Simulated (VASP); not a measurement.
Here is a VASP 6.6.1 calculation.

Contents of INCAR:

```
PREC = Accurate ; ENCUT = 400
EDIFF = 1E-8 ; ISMEAR = -1
SIGMA = 0.05 ; LREAL = F
LASPH = T ; NELM = 120
ALGO = Normal ; ISIF = 2
LWAVE = F ; LCHARG = F
GGA = PE ; LEFG = T
NBANDS = 16 ; GGA_COMPAT = F
```

File KPOINTS:

```
regular mesh
0
Gamma
  10 10 10
```

The input POSCAR:

```
GaP
1.0
    0.0000000000      2.7252500000      2.8070075000
    2.7252500000      0.0000000000      2.8070075000
    2.7252500000      2.7252500000      0.0000000000
Ga P
1 1
Direct
    0.0000000000      0.0000000000      0.0000000000
    0.7500000000      0.7500000000      0.7500000000
```

Potentials or basis: VASP PAW PBE potentials, release 64 (Ga_d, P).

Launch:

```sh
$ cat potpaw_PBE.64/Ga_d/POTCAR potpaw_PBE.64/P/POTCAR > POTCAR
$ mpirun -np 1 vasp_std > vasp.out
```

(1) Estimate the pressure.

(2) What does it give for the band gap on the k mesh?

Results:

(1) -0.1 GPa.

(2) 1.51 eV (least direct gap 1.52 eV).

Caveat: the cell differs from its parent crystal (zz strain of +3 %); without QUAD_EFG the Cq values of the log hold for a quadrupole moment of 1 mb, not for the nuclei.

Run time: the VASP run behind this (2 atoms in its input) took 32 s on one MPI rank of Intel Xeon Platinum 8488C (Sapphire Rapids). The host was shared, so the time is rough.
